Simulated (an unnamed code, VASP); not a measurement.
**One calculation of IrC2N2, two programs**

Contents of INCAR:

```
PREC     = Accurate       # precision mode
ENCUT    = 600            # plane-wave cutoff, eV
EDIFF    = 1E-6           # SCF threshold, eV
ISMEAR   = 0              # smearing method
SIGMA    = 0.1            # smearing width, eV
LREAL    = False          # projectors in reciprocal space
LASPH    = True           # aspherical terms in the spheres
NELM     = 150            # most SCF steps
ALGO     = Normal         # electronic algorithm
ISIF     = 3              # what is computed and relaxed
LWAVE    = False          # write WAVECAR
LCHARG   = False          # write CHGCAR
ISPIN    = 2              # spin polarisation
MAGMOM   = 1 1 0 0 0 0 0 0 0 0 # initial moments
LORBIT   = 11             # projections on sites
LMAXMIX  = 4              # l up to which the mixer works
GGA      = PE             # functional
IBRION   = 2              # ionic algorithm
NSW      = 90             # ionic steps
EDIFFG   = -0.04          # ionic threshold
```

The input KPOINTS:

```
regular mesh
0
Gamma
  4 4 4
```

POSCAR

```
IrC2N2
1.0
    5.8826218900      0.0000000000      0.0000000000
    0.0000000000      5.8826218900      0.0000000000
    0.0000000000      0.0000000000      5.8826218900
Ir C N
2 4 4
Direct
    0.0000000000      0.0000000000      0.0000000000
    0.5000000000      0.5000000000      0.5000000000
    0.1881440800      0.1881440800      0.1881440800
    0.1881440800      0.8118559200      0.8118559200
    0.8118559200      0.1881440800      0.8118559200
    0.8118559200      0.8118559200      0.1881440800
    0.3029738000      0.3029738000      0.3029738000
    0.3029738000      0.6970262000      0.6970262000
    0.6970262000      0.3029738000      0.6970262000
    0.6970262000      0.6970262000      0.3029738000
```

Input for the unnamed code:

```yaml
crystal:
  lattice:
    - [5.88262189, 0.0, 0.0]
    - [0.0, 5.88262189, 0.0]
    - [0.0, 0.0, 5.88262189]
  atoms:
    - { symbol: Ir, position: [0.0, 0.0, 0.0], spin: 1.0 }
    - { symbol: Ir, position: [0.5, 0.5, 0.5], spin: 1.0 }
    - { symbol: C, position: [0.18814408, 0.18814408, 0.18814408] }
    - { symbol: C, position: [0.18814408, 0.81185592, 0.81185592] }
    - { symbol: C, position: [0.81185592, 0.18814408, 0.81185592] }
    - { symbol: C, position: [0.81185592, 0.81185592, 0.18814408] }
    - { symbol: "N", position: [0.3029738, 0.3029738, 0.3029738] }
    - { symbol: "N", position: [0.3029738, 0.6970262, 0.6970262] }
    - { symbol: "N", position: [0.6970262, 0.3029738, 0.6970262] }
    - { symbol: "N", position: [0.6970262, 0.6970262, 0.3029738] }
basis:
  ecutwfc: 420
kpoints:
  mp_grid: { grid: [4, 4, 4] }
hamiltonian:
  xc: pbe
scf:
  occupations: { method: gaussian, width: 0.1 }
  lower_state_search: "off"
output:
  forces: true
  stress: true
  eigenvalues: true
  populations: true
magnetization:
  spin_polarized: true
relax:
  adjacent_minimum: "off"
  f_tol: 0.04
  max_steps: 70
  cell: { stress_tol: 0.4 }
```

Alike in both runs: task relaxation of cell and atoms; functional PBE; k mesh 4 × 4 × 4; occupations gaussian, width 0.1 eV; collinear spin.

|  | VASP | unnamed code |
| --- | --- | --- |
| version | VASP 6.6.1 | unnamed code |
| potentials or method | VASP PAW PBE potentials, release 64 (Ir, C, N) | scalar-relativistic, plane waves, PAW |
| plane-wave cutoff (eV) | 600 | 420 |
| valence electrons in the cell | 54 | 70 |

|  | VASP | unnamed code | unnamed code less VASP |
| --- | --- | --- | --- |
| gap on the k mesh at the Fermi level, each at its own relaxed structure (eV) | none | none | - |
| net moment per atom (μB) | 0.00 | 0.03 | +0.027 |
| size of the moment on the site where the two differ most (μB) | 0.00 | 0.38 | +0.382 |
| relaxed volume (Å³/atom) | 19.80 | 19.79 | -0.011 |
| relaxed length of the cell vector where the two differ most in proportion (Å) | 5.829 | 5.828 | -0.0011 |

Site moments also hang on the region over which each program counts them. A gap of «none» marks a metal or a gap that the smearing closes. VASP's potentials hold 54 valence electrons a cell and the unnamed code's 70, so a difference there can come from the potentials and not from the codes. The unnamed code's warnings: seeded moment not kept.

Neither program's run includes spin-orbit coupling. Noted on VASP's run: the standard files for N, O and F lose accuracy on very short bonds.

How long it took:

|  | unnamed code | VASP |
| --- | --- | --- |
| wall time | 72 s | not given |
| run on | 1 thread | 1 core |
| processor | Intel Xeon Platinum 8581C (Emerald Rapids) | virtual AMD Turin |
| launch command | `dft run input.yaml --threads 1 --pin off --max-ram 2560MiB --backend cpu --events-out ev --progress --plain --runs-dir out` | `mpirun -np 1 vasp_std > vasp.out` |

Each time is that of a single run on a shared host, so it is rough. The unnamed code's time covers its whole relaxation, of 5 steps. The unnamed code was a development build. These times show the scale of the cost.
